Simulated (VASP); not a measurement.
# Al (Pm-3m) in VASP: single point with LDA

Aim: the single point of Al with LDA.

Program: VASP 6.6.1. These are calculated values, not measurements. Logs are shortened: lines on timing, memory, paths and dates and some standing lists are left out, and cuts for length are marked.

### 1 The cell of the first run

It takes space group Pm-3m (No. 221, cubic). Conventional cell: a = 3.380 Å, b = 3.380 Å, c = 3.380 Å, α = 90.00°, β = 90.00°, γ = 90.00°. Al (site symmetry m-3m) has 6 Al at 3.38 Å within 4.4 Å.

### 2 Single point, LDA

Contents of INCAR:

```
SYSTEM = Al
PREC = Accurate ; ENCUT = 500
EDIFF = 1E-6 ; ISMEAR = -1
SIGMA = 0.1 ; LREAL = .FALSE.
LASPH = .TRUE. ; NELM = 120
ALGO = Normal ; ISIF = 2
LWAVE = .FALSE. ; LCHARG = .FALSE.
NBANDS = 8 ; GGA_COMPAT = .FALSE.
```

Contents of KPOINTS:

```
regular mesh
0
G
  9 9 9
  0 0 0
```

Contents of POSCAR:

```
Al
1.0
    3.3798180000      0.0000000000      0.0000000000
    0.0000000000      3.3798180000      0.0000000000
    0.0000000000      0.0000000000      3.3798180000
Al
1
Direct
    0.0000000000      0.0000000000      0.0000000000
```

Potentials or basis: VASP PAW LDA potentials, release 64 (Al).

The run is started by

```sh
cat potpaw_LDA.64/Al/POTCAR > POTCAR
mpirun -np 1 vasp_std > vasp.out
```

OUTCAR:

```text
SYSTEM = Al
   PREC = Accurate
   ENCUT = 500
   EDIFF = 1E-6
   ISMEAR = -1
   LREAL = .FALSE.
   LASPH = .TRUE.
   NELM = 120
   ISIF = 2

 ion  position               nearest neighbor table
   1  0.000  0.000  0.000-

  LATTYP: Found a simple cubic cell.
 ALAT       =     3.3798180000

  Lattice vectors:

 A1 = (   3.3798180000,   0.0000000000,   0.0000000000)
 A2 = (   0.0000000000,   3.3798180000,   0.0000000000)
 A3 = (   0.0000000000,   0.0000000000,   3.3798180000)

Analysis of symmetry for initial positions (statically):
=====================================================================
 Subroutine PRICEL returns:
 Original cell was already a primitive cell.

 Routine SETGRP: Setting up the symmetry group for a
 simple cubic supercell.

 Subroutine GETGRP returns: Found 48 space group operations
 (whereof 48 operations were pure point group operations)
 out of a pool of 48 trial point group operations.

The static configuration has the point symmetry O_h .

Analysis of symmetry for dynamics (positions and initial velocities):
=====================================================================
 Subroutine PRICEL returns:
 Original cell was already a primitive cell.

 Routine SETGRP: Setting up the symmetry group for a
 simple cubic supercell.

 Subroutine GETGRP returns: Found 48 space group operations
 (whereof 48 operations were pure point group operations)
 out of a pool of 48 trial point group operations.

The dynamic configuration has the point symmetry O_h .

 Subroutine INISYM returns: Found 48 space group operations
 (whereof 48 operations are pure point group operations),
 and found     1 'primitive' translations

----------------------------------------------------------------------------------------

                                     Primitive cell

  volume of cell :      38.6082

  direct lattice vectors                    reciprocal lattice vectors
     3.379818000  0.000000000  0.000000000     0.295873920  0.000000000  0.000000000
     0.000000000  3.379818000  0.000000000     0.000000000  0.295873920  0.000000000
     0.000000000  0.000000000  3.379818000     0.000000000  0.000000000  0.295873920

  length of vectors
     3.379818000  3.379818000  3.379818000     0.295873920  0.295873920  0.295873920

  position of ions in fractional coordinates (direct lattice)
     0.000000000  0.000000000  0.000000000

  ion indices of the primitive-cell ions
   primitive index   ion index
                 1           1

----------------------------------------------------------------------------------------

 KPOINTS: regular mesh

Automatic generation of k-mesh.
 Grid dimensions read from file:
 generate k-points for:    9    9    9

 Generating k-lattice:

  Cartesian coordinates                     Fractional coordinates (reciprocal lattice)
     0.032874880  0.000000000  0.000000000     0.111111111  0.000000000  0.000000000
     0.000000000  0.032874880  0.000000000     0.000000000  0.111111111  0.000000000
     0.000000000  0.000000000  0.032874880     0.000000000  0.000000000  0.111111111

  Length of vectors
     0.032874880  0.032874880  0.032874880

  Shift w.r.t. Gamma in fractional coordinates (k-lattice)
     0.000000000  0.000000000  0.000000000

 Subroutine IBZKPT returns following result:
 ===========================================

 Found     35 irreducible k-points:

 Following reciprocal coordinates:
            Coordinates               Weight
  0.000000  0.000000  0.000000      1.000000
  0.111111  0.000000  0.000000      6.000000
  0.222222  0.000000  0.000000      6.000000
  0.333333  0.000000  0.000000      6.000000
  0.444444  0.000000  0.000000      6.000000
  0.111111  0.111111  0.000000     12.000000
[... 16 lines left out ...]
  0.333333  0.333333  0.111111     24.000000
  0.444444  0.333333  0.111111     48.000000
 [... further k-points ...]
   k-points           NKPTS =     35   k-points in BZ     NKDIM =     35   number of bands    NBANDS=      8
   number of dos      NEDOS =    301   number of ions     NIONS =      1
   total plane-waves  NPLWV =  21952
   dimension x,y,z NGX =    28 NGY =   28 NGZ =   28
   dimension x,y,z NGXF=    56 NGYF=   56 NGZF=   56
   ions per type =               1
   NGX,Y,Z   is equivalent  to a cutoff of  13.77, 13.77, 13.77 a.u.
   NGXF,Y,Z  is equivalent  to a cutoff of  27.55, 27.55, 27.55 a.u.
 SYSTEM =  Al
   PREC   = accura    normal or accurate (medium, high low for compatibility)
   ISTART =      0    job   : 0-new  1-cont  2-samecut
   ICHARG =      2    charge: 1-file 2-atom 10-const
   ISPIN  =      1    spin polarized calculation?
   LNONCOLLINEAR =      F non collinear calculations
   LSORBIT =      F    spin-orbit coupling
   LASPH  =      T    aspherical Exc in radial PAW
   ENCUT  =  500.0 eV  36.75 Ry    6.06 a.u.   6.16  6.16  6.16*2*pi/ulx,y,z
   NELM   =    120;   NELMIN=  2; NELMDL= -5     # of ELM steps
   EDIFF  = 0.1E-05   stopping-criterion for ELM
   LREAL  =      F    real-space projection
   EDIFFG = 0.1E-04   stopping-criterion for IOM
   NSW    =      0    number of steps for IOM
   IBRION =     -1    ionic relax: 0-MD 1-quasi-New 2-CG
   NFREE  =      0    steps in history (QN), initial steepest desc. (CG)
   ISIF   =      2    stress and relaxation
   ISYM   =      2    0-nonsym 1-usesym 2-fastsym
   POTIM  = 0.5000    time-step for ionic-motion
   TEBEG  =    0.0;   TEEND  =   0.0 temperature during run
   PSTRESS=    0.0 pullay stress
   NELECT =       3.0000    total number of electrons
   NUPDOWN=      -1.0000    fix difference up-down
   EMIN   =  10.00;   EMAX   =-10.00  energy-range for DOS
   EFERMI =   0.00;   METHOD = LEGACY
   ISMEAR =    -1;   SIGMA  =   0.10  broadening in eV -4-tet -1-fermi 0-gaus
   EFERMI_NEDOS =   21; number of points for ismear=-14 and -15
   IALGO  =     38    algorithm
   IMIX   =      4    mixing-type and parameters
     AMIX     =   0.40;   BMIX     =  1.00
     AMIX_MAG =   1.60;   BMIX_MAG =  1.00
  volume/ion in A,a.u.               =      38.61       260.54
  Fermi-wavevector in a.u.,A,eV,Ry     =   0.698589  1.320142  6.640011  0.488027
  Thomas-Fermi vector in A             =   1.782235
   LORBIT       =      0    0 simple, 1 ext, 2 COOP (PROOUT), +10 PAW based schemes
   GGA     = CA    functional components
   LHFCALC =     F    Hartree Fock is set to
   AEXX    =    0.0000 exact exchange contribution
   IVDW    =     0    specifies the selected vdW correction
   LEPSILON=     F    determine dielectric tensor
   LRPA    =     F    only Hartree local field effects (RPA)
 non-spin polarized calculation
  energy-cutoff  :      500.00
  volume of cell :       38.61
 maximum number of plane-waves:       993
 NGX is ok and might be reduce to    28
   NGX = 13   NGY = 13   NGZ = 13

 number of electron       3.0000000 magnetization

 Free energy of the ion-electron system (eV)
  ---------------------------------------------------
  ext. energy  EPLUGINS =         0.00000000
  ---------------------------------------------------
  free energy    TOTEN  =        -2.79877810 eV

  energy without entropy =       -2.76462739  energy(sigma->0) =       -2.78170275

 E-fermi :   1.2525     XC(G=0):  -7.4395

 val. band max:        1.2409605158   @ k =   0.4444   0.4444   0.0000
 cond. band min:       1.2617858362   @ k =   0.4444   0.4444   0.1111
 fundamental gap:      0.0208253204
 Fermi energy:         1.2524500167

 k-point     1 :       0.0000    0.0000    0.0000
  band No.  band energies     occupation
      1      -5.3693      2.00000
      2       6.4205      0.00000
      3       6.4205      0.00000
      4       6.4205      0.00000
      5       7.8305      0.00000
      6       7.8305      0.00000
      7      10.0086      0.00000
      8      17.5435      0.00000

 k-point     2 :       0.1111    0.0000    0.0000
  band No.  band energies     occupation
      1      -5.2224      2.00000
      2       4.6977      0.00000
      3       6.5392      0.00000
      4       6.5392      0.00000
      5       7.9567      0.00000
      6       9.0333      0.00000
      7      10.8969      0.00000
      8      16.3339      0.00000

 k-point     3 :       0.2222    0.0000    0.0000
  band No.  band energies     occupation
      1      -4.7903      2.00000
      2       2.5852      0.00000
      3       6.8800      0.00000
      4       6.8800      0.00000
      5       8.3167      0.00000
      6       9.8173      0.00000
      7      13.1612      0.00000
      8      14.5001      0.00000

 k-point     4 :       0.3333    0.0000    0.0000
  band No.  band energies     occupation
      1      -4.1146      2.00000
      2       0.7485      1.98713
      3       7.3769      0.00000
      4       7.3769      0.00000
      5       8.8334      0.00000
      6      10.6491      0.00000
      7      12.9196      0.00000
      8      12.9196      0.00000

 k-point     5 :       0.4444    0.0000    0.0000
  band No.  band energies     occupation
      1      -3.3903      2.00000
      2      -0.5632      2.00000
      3       7.8237      0.00000
      4       7.8237      0.00000
      5       9.2842      0.00000
      6      11.7124      0.00000
      7      11.9173      0.00000
      8      11.9173      0.00000
[... 177 lines left out ...]
 k-point    22 :       0.4444    0.2222    0.1111
  band No.  band energies     occupation
      1      -2.6589      2.00000
      2       0.1093      1.99998
      3       4.4164      0.00000
      4       6.9188      0.00000
      5       7.8461      0.00000
      6      10.4744      0.00000
      7      12.5511      0.00000
      8      14.1592      0.00000

 k-point    23 :       0.3333    0.3333    0.1111
  band No.  band energies     occupation
      1      -2.7089      2.00000
      2       1.8575      0.00470
      3       2.2156      0.00013
      4       6.8125      0.00000
      5       7.3323      0.00000
      6      11.8528      0.00000
      7      12.2368      0.00000
      8      12.9557      0.00000

 k-point    24 :       0.4444    0.3333    0.1111
  band No.  band energies     occupation
      1      -1.9707      2.00000
      2       0.7137      1.99089
      3       2.6471      0.00000
      4       6.0177      0.00000
      5       7.4538      0.00000
      6      11.0514      0.00000
      7      12.5562      0.00000
      8      13.4686      0.00000

 [... further k-points ...]
[... 5 lines left out ...]
  --------------------------------------------------------------------------------------
  -------------------------------------------------------------------------------------
  Total       -1.9939377     -1.9939377     -1.9939377     -0.0000000     -0.0000000      0.0000000
  in kB      -82.7450900    -82.7450900    -82.7450900     -0.0000000     -0.0000000      0.0000000
  external PRESSURE =     -82.7450900 kB  Pullay stress =       0.0000000 kB

 VOLUME and BASIS-vectors are now :
 -----------------------------------------------------------------------------
  energy-cutoff  :      500.00
  volume of cell :       38.61
      direct lattice vectors                 reciprocal lattice vectors
     3.379818000  0.000000000  0.000000000     0.295873920  0.000000000  0.000000000
     0.000000000  3.379818000  0.000000000     0.000000000  0.295873920  0.000000000
     0.000000000  0.000000000  3.379818000     0.000000000  0.000000000  0.295873920

 POSITION                                       TOTAL-FORCE (eV/Angst)
 -----------------------------------------------------------------------------------
      0.00000      0.00000      0.00000         0.000000      0.000000      0.000000
 -----------------------------------------------------------------------------------
    total drift:                               -0.000000      0.000000      0.000000

  FREE ENERGIE OF THE ION-ELECTRON SYSTEM (eV)
  ---------------------------------------------------
  free  energy   TOTEN  =        -2.7987781017 eV

  energy  without entropy=       -2.7646273942  energy(sigma->0) =       -2.78170275
```

Run time: 14 s. Hardware: 1 thread of AMD EPYC 7R13, shared host; peak memory 0.1 GiB.

Results:

| Property | Result |
| --- | --- |
| Free energy | -2.7988 eV |
| Pressure | -8.3 GPa |
